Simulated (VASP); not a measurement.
Write the native input for VASP 6.6.1 that does the following.

* Task: single point
* Functional: PBEsol
* Potentials or basis: VASP PAW PBE potentials, release 64 (Ti_sv, H)
* Cutoff: 520 eV
* k mesh: 18 × 18 × 18
* Occupations: gaussian, width 0.1 eV
* Spin: no spin polarisation
* Dipole correction: no
* Further INCAR settings: ALGO = Normal; EDIFF = 1e-07; NBANDS = 14

The structure of TiH2 lies in POSCAR:

```
TiH2
1.0
   -1.5965000000      1.5965000000      2.1335000000
    1.5965000000     -1.5965000000      2.1335000000
    1.5965000000      1.5965000000     -2.1335000000
Ti H
1 2
Direct
    0.0000000000      0.0000000000      0.0000000000
    0.7500000000      0.2500000000      0.5000000000
    0.2500000000      0.7500000000      0.5000000000
```

The input as run:

INCAR

```
SYSTEM = TiH2
PREC = Accurate ; ENCUT = 520
EDIFF = 1E-7 ; ISMEAR = 0
SIGMA = 0.1 ; LREAL = .FALSE.
LASPH = .TRUE. ; NELM = 60
ALGO = Normal ; ISIF = 2
LWAVE = .FALSE. ; LCHARG = .TRUE.
GGA = PS ; LELF = .TRUE.
LVHAR = .TRUE. ; NBANDS = 14
```

KPOINTS

```
Automatic mesh
0
G
  18 18 18
  0 0 0
```

Potentials or basis: VASP PAW PBE potentials, release 64 (Ti_sv, H).

Run with:

```sh
$ cat potpaw_PBE.64/Ti_sv/POTCAR potpaw_PBE.64/H/POTCAR > POTCAR
$ mpirun -np 1 vasp_std > vasp.out
```

It gave:

```yaml
Pressure: -5.5 GPa
Band_gap_on_the_k_mesh: zero (bands 7 and 8 overlap by 0.69 eV)
```

Caveat: the cell stands under tension; the PAW data sets were made with another functional, which shifts forces and pressure a little.

It took 58 s on 1 thread of Intel(R) Xeon(R) Platinum 8559C (Emerald Rapids), on a shared host, peak memory 0.25 GiB.
